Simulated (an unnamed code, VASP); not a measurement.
Ca8CO: VASP beside the unnamed code

INCAR

```
PREC = Accurate
ENCUT = 520
EDIFF = 1E-6
ISMEAR = 0
SIGMA = 0.1
LREAL = False
LASPH = True
NELM = 80
ALGO = Normal
ISIF = 2
LWAVE = False
LCHARG = False
LDIPOL = True
IDIPOL = 3
DIPOL = 0.5 0.5 0.300
GGA = PE
NBANDS = 56
```

Contents of KPOINTS:

```
regular mesh
0
Gamma
  4 4 1
```

The input POSCAR:

```
Ca8CO
1.0
    7.8132359333      0.0000000000      0.0000000000
    0.0000000000      7.8132359333      0.0000000000
    0.0000000000      0.0000000000     20.6093933580
Ca C O
8 1 1
Direct
    0.2500000000      0.2500000000      0.1940862562
    0.2500000000      0.7500000000      0.1940862562
    0.7500000000      0.2500000000      0.1940862562
    0.7500000000      0.7500000000      0.1940862562
    0.0000000000      0.0000000000      0.3206981032
    0.0000000000      0.5000000000      0.3206981032
    0.5000000000      0.0000000000      0.3206981032
    0.5000000000      0.5000000000      0.3206981032
    0.0000000000      0.0000000000      0.4623810702
    0.1014041738      0.1014041738      0.4769487039
```

Input for the unnamed code:

```yaml
crystal:
  lattice:
    - [7.8132359333, 0.0, 0.0]
    - [0.0, 7.8132359333, 0.0]
    - [0.0, 0.0, 20.609393358]
  atoms:
    - { symbol: Ca, position: [0.25, 0.25, 0.1940862562] }
    - { symbol: Ca, position: [0.25, 0.75, 0.1940862562] }
    - { symbol: Ca, position: [0.75, 0.25, 0.1940862562] }
    - { symbol: Ca, position: [0.75, 0.75, 0.1940862562] }
    - { symbol: Ca, position: [0.0, 0.0, 0.3206981032] }
    - { symbol: Ca, position: [0.0, 0.5, 0.3206981032] }
    - { symbol: Ca, position: [0.5, 0.0, 0.3206981032] }
    - { symbol: Ca, position: [0.5, 0.5, 0.3206981032] }
    - { symbol: C, position: [0.0, 0.0, 0.4623810702] }
    - { symbol: O, position: [0.1014041738, 0.1014041738, 0.4769487039] }
basis:
  ecutwfc: 420
kpoints:
  mp_grid: { grid: [4, 4, 1] }
hamiltonian:
  xc: pbe
scf:
  occupations: { method: gaussian, width: 0.1 }
output:
  forces: true
  eigenvalues: true
efield:
  axis: 3
  dipole_correction: true
  ramp_width: 0.04
```

Alike in both runs: task single point; functional PBE; k mesh 4 × 4 × 1; occupations gaussian, width 0.1 eV; no spin polarisation.

|  | VASP | unnamed code |
| --- | --- | --- |
| version | VASP 6.6.1 | unnamed code |
| potentials or method | VASP PAW PBE potentials, release 64 (Ca_sv, C, O) | scalar-relativistic, plane waves, PAW |
| plane-wave cutoff (eV) | 520 | 420 |
| valence electrons in the cell | 90 | 90 |

The unnamed code gave:

| Property | Result |
| --- | --- |
| gap on the k mesh at the Fermi level (eV) | none |
| rms of the force components (eV/Å) | 0.246 |

Estimate VASP's values.

gap on the k mesh at the Fermi level (eV): none; rms of the force components (eV/Å): 0.072.

Atom by atom the forces differ by 0.208 eV/Å (rms over components). A gap of «none» marks a metal or a gap that the smearing closes. One of these differences is far larger than is usual between the two programs; its cause wasn't traced. With one functional, cell and mesh, what is left measures potentials, basis and numerics.

Noted on VASP's run: the standard files for N, O and F lose accuracy on very short bonds.

Cost of the runs:

- unnamed code: 13 s of wall time on 4 threads of an Arm Neoverse V1, started by `dft run input.yaml --threads 4 --pin off --max-ram 12288MiB --backend cpu --events-out ev --progress --plain --runs-dir out`.

Each run was timed once on a host shared with other jobs, which can slow it. A run may also have computed things that aren't shown. The unnamed code was a development build.
